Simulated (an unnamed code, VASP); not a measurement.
## Two plane-wave programs on Si7GeO15

```
CELL_PARAMETERS angstrom
0.00000 5.08139 7.09441
5.08139 0.00000 7.09441
5.08139 5.08139 0.00000
ATOMIC_POSITIONS crystal
Si 0.25791 0.24613 0.49958
Si 0.74094 0.76357 0.99129
Si 0.12302 0.62482 0.11790
Si 0.61628 0.15637 0.62747
Si 0.39110 0.85937 0.37796
Si 0.87690 0.36866 0.86872
Si 0.00299 0.00960 0.25451
Ge 0.51777 0.44549 0.73626
O 0.02390 0.33790 0.63688
O 0.50710 0.87077 0.13303
O 0.06165 0.81345 0.19593
O 0.39430 0.22257 0.62559
O 0.90606 0.67246 0.12481
O 0.16128 0.93119 0.39035
O 0.68116 0.37521 0.88855
O 0.01231 0.17469 0.04341
O 0.53387 0.62322 0.50366
O 0.36985 0.01629 0.46949
O 0.80101 0.58378 0.90299
O 0.26227 0.60757 0.88271
O 0.76654 0.13159 0.39769
O 0.25146 0.40398 0.27631
O 0.73992 0.94570 0.79395
```

Alike in both runs: functional PBE; k mesh 1 × 1 × 1; occupations fermi-dirac, width 0.01 eV; no spin polarisation.

The unnamed code relaxed the structure, and its values are those at the end. VASP's run is a single point on that final structure, the one shown.

|  | VASP | unnamed code |
| --- | --- | --- |
| version | VASP 6.6.1 | unnamed code |
| potentials or method | VASP PAW PBE potentials, release 64 (Si, Ge_d, O), cutoff 520 eV | plane-wave PAW DFT |
| valence electrons in the cell | 132 | 132 |

|  | VASP | unnamed code | unnamed code less VASP |
| --- | --- | --- | --- |
| rms of the force components (eV/Å) | 0.024 | 0.005 | -0.0189 |

How long it took:

- unnamed code: 9.6 s of wall time on 8 threads of an Intel Xeon Platinum 8488C (Sapphire Rapids), started by `dft run input.yaml --threads 8 --pin off --max-ram 19783MiB --backend cpu --events-out ev --progress --plain --runs-dir out`.

Each run was timed once on a host shared with other jobs, which can slow it. The unnamed code's time covers its whole relaxation, of 20 steps. The unnamed code was a development build.
